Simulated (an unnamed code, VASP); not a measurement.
# One calculation of Hf7C8, two programs

File INCAR:

```
SYSTEM = Hf7C8
PREC     = Accurate       ! precision mode
ENCUT    = 520            ! plane-wave cutoff, eV
EDIFF    = 1E-7           ! SCF threshold, eV
ISMEAR   = 0              ! smearing method
SIGMA    = 0.1            ! smearing width, eV
LREAL    = Auto         
LASPH    = .True.         ! aspherical terms in the spheres
NELM     = 100            ! most SCF steps
ALGO     = Fast           ! electronic algorithm
ISIF     = 2              ! what is computed and relaxed
LWAVE    = .False.        ! write WAVECAR
LCHARG   = .False.        ! write CHGCAR
GGA      = PE             ! functional
NBANDS   = 64             ! bands
```

KPOINTS

```
Automatic mesh
0
Gamma
  6 6 6
  0 0 0
```

POSCAR

```
Hf7C8
1.0
   -0.0000950000      4.6376000000     -4.6375870000
    4.6375480000      4.6375090000      0.0000040000
    4.6373180000      0.0002260000     -4.6372660000
Hf C
7 8
Direct
    0.2512568690      0.7490525539      0.2497488497
    0.2512515860      0.2490465580      0.2497640989
    0.7512767909      0.2490522022      0.2497393937
    0.2512565711      0.7490539069      0.7497614653
    0.2512888719      0.2490656199      0.7497324920
    0.7512578375      0.7490422773      0.7497494087
    0.7512771462      0.2490417449      0.7497633760
    0.5012943562      0.4990589581      0.9997438671
    0.4928249804      0.0074975283      0.9913056401
    0.0097432240      0.4905839757      0.9913010362
    0.0097452769      0.0075013888      0.9912969431
    0.4928457793      0.4906017545      0.5081959701
    0.4928273934      0.0075022908      0.5082121390
    0.0097230188      0.4906028102      0.5081924173
    0.0013001917      0.9990589456      0.4997321115
```

Input for the unnamed code:

```yaml
crystal:
  lattice:
    - [-9.5e-05, 4.6376, -4.637587]
    - [4.637548, 4.637509, 4.0e-06]
    - [4.637318, 0.000226, -4.637266]
  atoms:
    - { symbol: Hf, position: [0.251256869, 0.7490525539, 0.2497488497] }
    - { symbol: Hf, position: [0.251251586, 0.249046558, 0.2497640989] }
    - { symbol: Hf, position: [0.7512767909, 0.2490522022, 0.2497393937] }
    - { symbol: Hf, position: [0.2512565711, 0.7490539069, 0.7497614653] }
    - { symbol: Hf, position: [0.2512888719, 0.2490656199, 0.749732492] }
    - { symbol: Hf, position: [0.7512578375, 0.7490422773, 0.7497494087] }
    - { symbol: Hf, position: [0.7512771462, 0.2490417449, 0.749763376] }
    - { symbol: C, position: [0.5012943562, 0.4990589581, 0.9997438671] }
    - { symbol: C, position: [0.4928249804, 0.0074975283, 0.9913056401] }
    - { symbol: C, position: [0.009743224, 0.4905839757, 0.9913010362] }
    - { symbol: C, position: [0.0097452769, 0.0075013888, 0.9912969431] }
    - { symbol: C, position: [0.4928457793, 0.4906017545, 0.5081959701] }
    - { symbol: C, position: [0.4928273934, 0.0075022908, 0.508212139] }
    - { symbol: C, position: [0.0097230188, 0.4906028102, 0.5081924173] }
    - { symbol: C, position: [0.0013001917, 0.9990589456, 0.4997321115] }
basis:
  ecutwfc: 420
kpoints:
  mp_grid: { grid: [6, 6, 6] }
hamiltonian:
  xc: pbe
scf:
  occupations: { method: gaussian, width: 0.1 }
  n_extra_bands: 8
output:
  forces: true
  stress: true
  eigenvalues: true
  populations: true
  dos:
    method: { smearing: { sigma: 0.1, scheme: gaussian } }
    projected: true
    de: 0.02
  write_density: true
  write_potential: true
  elf: true
  volumetric_format: npy
```

Alike in both runs: task single point; functional PBE; k mesh 6 × 6 × 6; occupations gaussian, width 0.1 eV; no spin polarisation.

```csv
,VASP,unnamed code
version,VASP 6.6.1,unnamed code
potentials or method,"VASP PAW PBE potentials, release 64 (Hf_pv, C)","scalar-relativistic, plane waves, PAW"
plane-wave cutoff (eV),520,420
valence electrons in the cell,102,214
```

VASP gave:

```
gap on the k mesh at the Fermi level (eV) : none
pressure (GPa)                            : -0.2
rms of the force components (eV/Å)        : 0.006
```

Q: Estimate the unnamed code's values.

A: gap on the k mesh at the Fermi level (eV): none; pressure (GPa): 0.2; rms of the force components (eV/Å): 0.005.

Atom by atom the forces differ by 0.003 eV/Å (rms over components). A gap of «none» marks a metal or a gap that the smearing closes. VASP's potentials hold 102 valence electrons a cell and the unnamed code's 214, so a difference there can come from the potentials and not from the codes.

Neither program's run includes spin-orbit coupling.

How long it took:

|  | unnamed code | VASP |
| --- | --- | --- |
| wall time | 132 s | not given |
| run on | 4 threads | 1 core |
| processor | Arm Neoverse V2 | virtual AMD Turin |
| launch command | `dft run input.yaml --threads 4 --pin off --max-ram 9216MiB --backend cpu --events-out ev --progress --plain --runs-dir out` | `mpirun -np 1 vasp_std > vasp.out` |

Each run was timed once on a shared host, so it is rough. A time includes anything else that the run computed. The unnamed code was a development build. These times show the scale of the cost.
